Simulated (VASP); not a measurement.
# Se (P3_121) in VASP: single point with PBEsol+D3(BJ)

Aim: the single point of Se with PBEsol+D3(BJ).

All numbers are computed with VASP 6.6.1; they aren't measurements. Logs are shortened: lines on timing, memory, paths and dates and some standing lists are left out, and cuts for length are marked.

### 1 The cell of the first run

Symmetry: P3_121, No. 152, trigonal system. The conventional cell has a = 3.727 Å, b = 3.727 Å, c = 5.587 Å, α = 90.00°, β = 90.00°, γ = 120.00°. Se (site symmetry 2) has 12 Se at 2.81 to 3.73 Å within 3.8 Å.

### 2 Single point, PBEsol+D3(BJ)

The input, INCAR:

```
ALGO = Normal ; EDIFF = 1E-6
ENCUT = 520 ; GGA = PS
ISIF = 2 ; ISMEAR = 0
IVDW = 12 ; LASPH = T
LCHARG = F ; LREAL = F
LWAVE = F ; NBANDS = 16
NELM = 100 ; PREC = Accurate
SIGMA = 0.03
```

The input, KPOINTS:

```
k-points
0
Gamma
  12 12 8
```

The input, POSCAR:

```
Se
1.0
    3.7266924679      0.0000000000      0.0000000000
   -1.8633462339      3.2274103493      0.0000000000
    0.0000000000      0.0000000000      5.5870573478
Se
3
Direct
    0.3254191799      0.0000000000      0.3333333333
    0.0000000000      0.3254191799      0.6666666667
    0.6745808201      0.6745808201      0.0000000000
```

Potentials or basis: VASP PAW PBE potentials, release 64 (Se).

Started as:

```console
$ cat potpaw_PBE.64/Se/POTCAR > POTCAR
$ mpirun -np 1 vasp_std > vasp.out
```

OUTCAR:

```text
EDIFF = 1E-6
   ENCUT = 520
   GGA = PS
   ISIF = 2
   ISMEAR = 0
   IVDW = 12
   LASPH = T
   LREAL = F
   NELM = 100
   PREC = Accurate
 IVDW          = 12

 ion  position               nearest neighbor table
   1  0.325  0.000  0.333-
   2  0.000  0.325  0.667-
   3  0.675  0.675  0.000-

  LATTYP: Found a hexagonal cell.
 ALAT       =     3.7266924679
 C/A-ratio  =     1.4992000000

  Lattice vectors:

 A1 = (   3.7266924679,   0.0000000000,   0.0000000000)
 A2 = (  -1.8633462339,   3.2274103493,   0.0000000000)
 A3 = (   0.0000000000,   0.0000000000,   5.5870573478)

Analysis of symmetry for initial positions (statically):
=====================================================================
 Subroutine PRICEL returns:
 Original cell was already a primitive cell.

 Routine SETGRP: Setting up the symmetry group for a
 hexagonal supercell.

 Subroutine GETGRP returns: Found  6 space group operations
 (whereof  2 operations were pure point group operations)
 out of a pool of 24 trial point group operations.

The static configuration has the point symmetry C_2 .
 The point group associated with its full space group is D_3 .

Analysis of symmetry for dynamics (positions and initial velocities):
=====================================================================
 Subroutine PRICEL returns:
 Original cell was already a primitive cell.

 Routine SETGRP: Setting up the symmetry group for a
 hexagonal supercell.

 Subroutine GETGRP returns: Found  6 space group operations
 (whereof  2 operations were pure point group operations)
 out of a pool of 24 trial point group operations.

The dynamic configuration has the point symmetry C_2 .
 The point group associated with its full space group is D_3 .

 Subroutine INISYM returns: Found  6 space group operations
 (whereof  2 operations are pure point group operations),
 and found     1 'primitive' translations

----------------------------------------------------------------------------------------

                                     Primitive cell

  volume of cell :      67.1987

  direct lattice vectors                    reciprocal lattice vectors
     3.726692468  0.000000000  0.000000000     0.268334457  0.154922971  0.000000000
    -1.863346234  3.227410349  0.000000000     0.000000000  0.309845942  0.000000000
     0.000000000  0.000000000  5.587057348     0.000000000  0.000000000  0.178985097

  length of vectors
     3.726692468  3.726692468  5.587057348     0.309845942  0.309845942  0.178985097

  position of ions in fractional coordinates (direct lattice)
     0.325419180  0.000000000  0.333333333
     0.000000000  0.325419180  0.666666667
     0.674580820  0.674580820  0.000000000

  ion indices of the primitive-cell ions
   primitive index   ion index
                 1           1
                 2           2
                 3           3

----------------------------------------------------------------------------------------

 KPOINTS: k-points

Automatic generation of k-mesh.
 Grid dimensions read from file:
 generate k-points for:   12   12    8

 Generating k-lattice:

  Cartesian coordinates                     Fractional coordinates (reciprocal lattice)
     0.022361205  0.012910248  0.000000000     0.083333333  0.000000000  0.000000000
     0.000000000  0.025820495  0.000000000     0.000000000  0.083333333  0.000000000
     0.000000000  0.000000000  0.022373137     0.000000000  0.000000000  0.125000000

  Length of vectors
     0.025820495  0.025820495  0.022373137

  Shift w.r.t. Gamma in fractional coordinates (k-lattice)
     0.000000000  0.000000000  0.000000000

 Subroutine IBZKPT returns following result:
 ===========================================

 Found    131 irreducible k-points:

 Following reciprocal coordinates:
            Coordinates               Weight
  0.000000  0.000000  0.000000      1.000000
  0.083333  0.000000  0.000000      6.000000
  0.166667  0.000000  0.000000      6.000000
  0.250000  0.000000  0.000000      6.000000
  0.333333  0.000000  0.000000      6.000000
  0.416667  0.000000  0.000000      6.000000
[... 16 lines left out ...]
  0.166667  0.000000  0.125000      6.000000
  0.000000  0.166667  0.125000      6.000000
 [... further k-points ...]
   k-points           NKPTS =    131   k-points in BZ     NKDIM =    131   number of bands    NBANDS=     16
   number of dos      NEDOS =    301   number of ions     NIONS =      3
   total plane-waves  NPLWV =  32928
   dimension x,y,z NGX =    28 NGY =   28 NGZ =   42
   dimension x,y,z NGXF=    56 NGYF=   56 NGZF=   84
   ions per type =               3
   NGX,Y,Z   is equivalent  to a cutoff of  12.49, 12.49, 12.50 a.u.
   NGXF,Y,Z  is equivalent  to a cutoff of  24.98, 24.98, 24.99 a.u.
 SYSTEM =  unknown system
   PREC   = accura    normal or accurate (medium, high low for compatibility)
   ISTART =      0    job   : 0-new  1-cont  2-samecut
   ICHARG =      2    charge: 1-file 2-atom 10-const
   ISPIN  =      1    spin polarized calculation?
   LNONCOLLINEAR =      F non collinear calculations
   LSORBIT =      F    spin-orbit coupling
   LASPH  =      T    aspherical Exc in radial PAW
   ENCUT  =  520.0 eV  38.22 Ry    6.18 a.u.   6.93  6.93 10.39*2*pi/ulx,y,z
   NELM   =    100;   NELMIN=  2; NELMDL= -5     # of ELM steps
   EDIFF  = 0.1E-05   stopping-criterion for ELM
   LREAL  =      F    real-space projection
   EDIFFG = 0.1E-04   stopping-criterion for IOM
   NSW    =      0    number of steps for IOM
   IBRION =     -1    ionic relax: 0-MD 1-quasi-New 2-CG
   NFREE  =      0    steps in history (QN), initial steepest desc. (CG)
   ISIF   =      2    stress and relaxation
   ISYM   =      2    0-nonsym 1-usesym 2-fastsym
   POTIM  = 0.5000    time-step for ionic-motion
   TEBEG  =    0.0;   TEEND  =   0.0 temperature during run
   PSTRESS=    0.0 pullay stress
   NELECT =      18.0000    total number of electrons
   NUPDOWN=      -1.0000    fix difference up-down
   EMIN   =  10.00;   EMAX   =-10.00  energy-range for DOS
   EFERMI =   0.00;   METHOD = LEGACY
   ISMEAR =     0;   SIGMA  =   0.03  broadening in eV -4-tet -1-fermi 0-gaus
   EFERMI_NEDOS =   21; number of points for ismear=-14 and -15
   IALGO  =     38    algorithm
   IMIX   =      4    mixing-type and parameters
     AMIX     =   0.40;   BMIX     =  1.00
     AMIX_MAG =   1.60;   BMIX_MAG =  1.00
  volume/ion in A,a.u.               =      22.40       151.16
  Fermi-wavevector in a.u.,A,eV,Ry     =   1.055307  1.994241 15.152432  1.113672
  Thomas-Fermi vector in A             =   2.190500
   LORBIT       =      0    0 simple, 1 ext, 2 COOP (PROOUT), +10 PAW based schemes
   GGA     = PS    functional components
   LHFCALC =     F    Hartree Fock is set to
   AEXX    =    0.0000 exact exchange contribution
   IVDW    =    12    specifies the selected vdW correction
   LEPSILON=     F    determine dielectric tensor
   LRPA    =     F    only Hartree local field effects (RPA)
 non-spin polarized calculation
 Gauss-broadening in eV      SIGMA  =   0.03
  energy-cutoff  :      520.00
  volume of cell :       67.20
 maximum number of plane-waves:      1826
   NGX = 13   NGY = 13   NGZ = 21

 number of electron      18.0000000 magnetization

 Free energy of the ion-electron system (eV)
  ---------------------------------------------------
  ext. energy  EPLUGINS =         0.00000000
  ---------------------------------------------------
  free energy    TOTEN  =       -11.11817855 eV

  energy without entropy =      -11.11762088  energy(sigma->0) =      -11.11789972

 E-fermi :   4.5362     XC(G=0): -10.1530

 val. band max:        4.5175214608   @ k =  -0.1667   0.4167   0.3750
 cond. band min:       4.5383461312   @ k =  -0.0833   0.3333   0.2500
 fundamental gap:      0.0208246704
 Fermi energy:         4.5361701422

 k-point     1 :       0.0000    0.0000    0.0000
  band No.  band energies     occupation
      1     -11.3960      2.00000
      2      -7.8102      2.00000
      3      -7.8102      2.00000
      4       2.0976      2.00000
      5       2.0976      2.00000
      6       2.5566      2.00000
[... 8 lines left out ...]
     15      12.5130      0.00000
     16      12.7423      0.00000

 k-point     2 :       0.0833    0.0000    0.0000
  band No.  band energies     occupation
      1     -11.3216      2.00000
      2      -7.7949      2.00000
      3      -7.7851      2.00000
      4       1.1779      2.00000
      5       1.5206      2.00000
      6       2.1383      2.00000
[... 8 lines left out ...]
     15      12.8281      0.00000
     16      12.8966      0.00000

 k-point     3 :       0.1667    0.0000    0.0000
  band No.  band energies     occupation
      1     -11.1011      2.00000
      2      -7.7829      2.00000
      3      -7.7057      2.00000
      4       0.0932      2.00000
      5       0.7755      2.00000
      6       1.6027      2.00000
[... 8 lines left out ...]
     15      13.0258      0.00000
     16      13.5603      0.00000

 k-point     4 :       0.2500    0.0000    0.0000
  band No.  band energies     occupation
      1     -10.7432      2.00000
      2      -7.8513      2.00000
      3      -7.5813      2.00000
      4      -0.7142      2.00000
      5       0.0879      2.00000
      6       1.1391      2.00000
[... 8 lines left out ...]
     15      13.6285      0.00000
     16      14.3335      0.00000

 k-point     5 :       0.3333    0.0000    0.0000
  band No.  band energies     occupation
      1     -10.2654      2.00000
      2      -8.0855      2.00000
      3      -7.4410      2.00000
      4      -1.1023      2.00000
      5      -0.4714      2.00000
      6       0.7863      2.00000
[... 8 lines left out ...]
     15      14.6649      0.00000
     16      14.9007      0.00000

 k-point     6 :       0.4167    0.0000    0.0000
  band No.  band energies     occupation
      1      -9.6993      2.00000
      2      -8.5140      2.00000
      3      -7.3275      2.00000
      4      -1.0177      2.00000
      5      -0.8341      2.00000
      6       0.4046      2.00000
[... 8 lines left out ...]
     15      15.4608      0.00000
     16      15.7391      0.00000

 k-point     7 :       0.5000    0.0000    0.0000
  band No.  band energies     occupation
      1      -9.1648      2.00000
      2      -9.0083      2.00000
      3      -7.2836      2.00000
      4      -0.9829      2.00000
      5      -0.5098      2.00000
      6      -0.4269      2.00000
[... 8 lines left out ...]
     15      15.0662      0.00000
     16      15.5185      0.00000

 k-point     8 :       0.0833    0.0833    0.0000
  band No.  band energies     occupation
      1     -11.1741      2.00000
      2      -7.7623      2.00000
      3      -7.7517      2.00000
      4       0.5545      2.00000
      5       0.6190      2.00000
      6       2.3411      2.00000
[... 8 lines left out ...]
     15      12.9058      0.00000
     16      13.2227      0.00000

 k-point     9 :       0.1667    0.0833    0.0000
  band No.  band energies     occupation
      1     -10.8847      2.00000
      2      -7.7710      2.00000
      3      -7.6698      2.00000
      4      -0.3493      2.00000
      5       0.0419      2.00000
      6       1.7391      2.00000
[... 8 lines left out ...]
     15      13.3816      0.00000
     16      13.9131      0.00000
[... 172 lines left out ...]
 k-point    19 :       0.3333    0.3333    0.0000
  band No.  band energies     occupation
      1      -8.6063      2.00000
      2      -8.4078      2.00000
      3      -8.4078      2.00000
      4       0.0604      2.00000
      5       0.0604      2.00000
      6       0.2623      2.00000
[... 8 lines left out ...]
     15      12.0840      0.00000
     16      15.5881      0.00000

 k-point    20 :       0.0000    0.0000    0.1250
  band No.  band energies     occupation
      1     -11.3352      2.00000
      2      -8.5803      2.00000
      3      -7.0173      2.00000
      4       1.3689      2.00000
      5       2.4608      2.00000
      6       2.4959      2.00000
[... 8 lines left out ...]
     15      12.5210      0.00000
     16      12.5323      0.00000

 k-point    21 :       0.0833    0.0000    0.1250
  band No.  band energies     occupation
      1     -11.2615      2.00000
      2      -8.5388      2.00000
      3      -7.0279      2.00000
      4       0.8737      2.00000
      5       2.0384      2.00000
      6       2.3145      2.00000
[... 8 lines left out ...]
     15      12.3031      0.00000
     16      12.7384      0.00000

 k-point    22 :       0.0000    0.0833    0.1250
  band No.  band energies     occupation
      1     -11.2610      2.00000
      2      -8.5458      2.00000
      3      -7.0167      2.00000
      4       1.0007      2.00000
      5       1.4833      2.00000
      6       2.0294      2.00000
[... 8 lines left out ...]
     15      12.2036      0.00000
     16      12.9224      0.00000

 k-point    23 :       0.1667    0.0000    0.1250
  band No.  band energies     occupation
      1     -11.0447      2.00000
      2      -8.4103      2.00000
      3      -7.0998      2.00000
      4       0.1182      2.00000
      5       1.2347      2.00000
      6       1.7603      2.00000
[... 8 lines left out ...]
     15      12.5735      0.00000
     16      12.7794      0.00000

 k-point    24 :       0.0000    0.1667    0.1250
  band No.  band energies     occupation
      1     -11.0400      2.00000
      2      -8.4691      2.00000
      3      -7.0095      2.00000
      4       0.1897      2.00000
      5       0.3944      2.00000
      6       1.5531      2.00000
[... 8 lines left out ...]
     15      12.7503      0.00000
     16      13.7100      0.00000

 [... further k-points ...]

------------------------ aborting loop because EDIFF is reached ----------------------------------------

 Edisp (eV)   -1.00531

 E8    (eV) :    -0.6340

  FORCE on cell =-STRESS in cart. coord.  units (eV):
  Direction    XX          YY          ZZ          XY          YZ          ZX
  --------------------------------------------------------------------------------------
  -------------------------------------------------------------------------------------
  Total      -1.89416    -1.89416    -4.50336    -0.00000    -0.00000     0.00000
  in kB     -45.16133   -45.16133  -107.37091    -0.00000    -0.00000     0.00000
  external pressure =      -65.90 kB  Pullay stress =        0.00 kB

 VOLUME and BASIS-vectors are now :
 -----------------------------------------------------------------------------
  energy-cutoff  :      520.00
  volume of cell :       67.20
      direct lattice vectors                 reciprocal lattice vectors
     3.726692468  0.000000000  0.000000000     0.268334457  0.154922971  0.000000000
    -1.863346234  3.227410349  0.000000000     0.000000000  0.309845942  0.000000000
     0.000000000  0.000000000  5.587057348     0.000000000  0.000000000  0.178985097

 POSITION                                       TOTAL-FORCE (eV/Angst)
 -----------------------------------------------------------------------------------
      1.21274      0.00000      1.86235        -0.223123     -0.000000     -0.000000
     -0.60637      1.05026      3.72470         0.111561     -0.193230      0.000000
      1.25698      2.17715      0.00000         0.111561      0.193230      0.000000
 -----------------------------------------------------------------------------------
    total drift:                               -0.000000     -0.000000      0.000000

  FREE ENERGIE OF THE ION-ELECTRON SYSTEM (eV)
  ---------------------------------------------------
  free  energy   TOTEN  =       -12.1234902506 eV

  energy  without entropy=      -12.1229325770  energy(sigma->0) =      -12.12321141
```

Run time: 35 s. Hardware: 1 thread of Intel Xeon 6975P-C (Granite Rapids), shared host; peak memory 0.25 GiB.

Results:

```yaml
Free_energy: -12.1235 eV
Pressure: -6.6 GPa
Largest_force: 0.223 eV/Å
Band_gap_on_the_k_mesh: zero (bands 9 and 10 overlap by 0.48 eV)
Dispersion_energy_per_atom: -0.335 eV
```

Forces in eV/Å, atoms in the order of the input:
```
Se  -0.223  0.000  0.000
Se   0.112 -0.193  0.000
Se   0.112  0.193  0.000
```

Stress tensor (GPa, compression positive):
```
 -4.52   0.00   0.00
  0.00  -4.52   0.00
  0.00   0.00 -10.74
```

Levels at points of the mesh, in eV from the Fermi level:
```csv
k point,band 5,band 6,band 7,band 8,band 9,band 10,band 11,band 12,band 13,band 14
"(0.00, 0.00, 0.00)",-2.44,-1.98,-1.81,-1.81,-1.65,1.33,1.33,2.34,6.36,6.36
"(0.50, 0.00, 0.00)",-5.05,-4.96,-4.04,-0.19,-0.16,0.11,0.13,3.15,3.49,10.37
"(0.00, 0.00, 0.50)",-2.29,-2.29,-0.38,-0.25,-0.25,-0.09,0.36,0.36,4.80,6.99
"(0.50, 0.00, 0.50)",-3.69,-3.65,-3.02,-2.97,-0.50,-0.39,2.41,3.00,5.34,5.36
```

Caveat: the stress differs along the axes, from -11 to -5 GPa; the PAW data sets were made with another functional, which shifts forces and pressure a little.

The gap in the log of VASP goes by the Fermi energy; the results here count the filled bands.